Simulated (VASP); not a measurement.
GaP: single point with PBE

The system is GaP.

```
Ga P
1.0
     0.00454    2.72525    2.72525
     2.72525    0.00454    2.72525
     2.72979    2.72979    0.00000
Ga P
1 1
Direct
  0.00000 0.00000 0.00000
  0.25000 0.25000 0.25000
```

| Item | Value |
| --- | --- |
| Program | VASP 6.6.1 |
| Task | single point |
| Functional | PBE |
| Potentials or basis | VASP PAW PBE potentials, release 64 (Ga_d, P) |
| Cutoff | 500 eV |
| k mesh | 6 × 6 × 6 |
| Occupations | fermi-dirac, width 0.05 eV |
| Spin | no spin polarisation |
| Dipole correction | no |
| Further INCAR settings | ALGO = Normal; EDIFF = 1e-06; NBANDS = 16 |

| Property | Result |
| --- | --- |
| Pressure | 2.4 GPa |
| Largest force | 0.026 eV/Å |
| Band gap on the k mesh | 1.64 eV (least direct gap 1.82 eV) |

Forces on the atoms (eV/Å):
```
Ga   0.000  0.000  0.026
P    0.000  0.000 -0.026
```

Stress tensor (GPa, compression positive):
```
 2.44 -0.30  0.00
-0.30  2.44  0.00
 0.00  0.00  2.44
```

Levels at points of the mesh, in eV from the valence-band top:
```
           k point  band 5  band 6  band 7  band 8  band 9  band 10  band 11  band 12  band 13  band 14
(0.00, 0.00, 0.00)  -14.46  -12.50   -0.01   -0.01    0.00     1.82     3.86     3.88     3.90     8.80
(0.50, 0.00, 0.00)  -14.46  -10.42   -6.64   -1.13   -1.13     1.65     4.69     4.72     8.27    10.89
(0.50, 0.50, 0.00)  -14.44   -9.53   -6.76   -2.71   -2.67     1.64     1.82    10.58    10.59    11.19
(0.00, 0.00, 0.50)  -14.46  -10.44   -6.64   -1.12   -1.12     1.68     4.71     4.73     8.28    10.88
(0.50, 0.00, 0.50)  -14.44   -9.53   -6.76   -2.69   -2.69     1.65     1.81    10.59    10.59    11.19
```

Run time: 62 s on 1 thread of AMD EPYC 7R13 (shared host), peak memory 0.14 GiB.

A k mesh can miss the band edges. Expect the measured gap to be larger: semilocal functionals such as PBE lack the derivative discontinuity.
